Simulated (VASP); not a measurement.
Set up this calculation in VASP 6.6.1, as the native input.

* Task: single point
* Functional: LDA
* Potentials or basis: VASP PAW LDA potentials, release 64 (Cr_pv, Br)
* Cutoff: 500 eV
* k mesh: 5 × 5 × 5
* Occupations: gaussian, width 0.05 eV
* Spin: collinear spin
* Starting moments: [4.3, -0.13, -0.13] μB
* Hubbard terms: Cr d U = 7.0 eV
* Dipole correction: no
* Further INCAR settings: ALGO = Normal; EDIFF = 1e-06; NBANDS = 24

The structure of CrBr2 lies in POSCAR:

```
CrBr2
1.0
    0.0000000000      3.3075303600      3.3075303600
    3.3075303600      0.0000000000      3.3075303600
    3.3075303600      3.3075303600      0.0000000000
Cr Br
1 2
Direct
    0.0000000000      0.0000000000      0.0000000000
    0.2500000000      0.2500000000      0.2500000000
    0.7500000000      0.7500000000      0.7500000000
```

These files were run (other wordings do the same):

INCAR

```
SYSTEM = CrBr2
PREC = Accurate
ENCUT = 500
EDIFF = 1E-6
ISMEAR = 0
SIGMA = 0.05
LREAL = .False.
LASPH = .True.
NELM = 200
ALGO = Normal
ISIF = 2
LWAVE = .False.
LCHARG = .True.
ISPIN = 2
MAGMOM = 4.3 -0.13 -0.13
LORBIT = 11
LMAXMIX = 4
LDAU = .True.
LDAUTYPE = 2
LDAUL = 2 -1
LDAUU = 7 0
LDAUJ = 0 0
LDAUPRINT = 1
GGA = CA
LELF = .True.
LVHAR = .True.
NBANDS = 24
GGA_COMPAT = .False.
```

KPOINTS

```
regular mesh
0
Gamma
  5 5 5
  0 0 0
```

Potentials or basis: VASP PAW LDA potentials, release 64 (Cr_pv, Br).

Run with:

```bash
$ cat potpaw_LDA.64/Cr_pv/POTCAR potpaw_LDA.64/Br/POTCAR > POTCAR
$ mpirun -np 1 vasp_std > vasp.out
```

It gave:

```json
{"Pressure": "-0.4 GPa", "Band gap on the k mesh": "zero (filled and empty bands overlap)", "Net moment": "4.00 μB per cell", "Site moments": "Cr +4.16; Br -0.20 μB", "Valence electrons inside the program's atomic spheres": "Cr 10.49; Br 4.85"}
```

Caveat: an empty level that is flat over the whole mesh can mark a ghost state of the potentials, or a narrow d or f band.

Run time: 44 s on 1 thread of Intel Xeon 8481C, with other jobs on the host, peak memory 0.19 GiB.
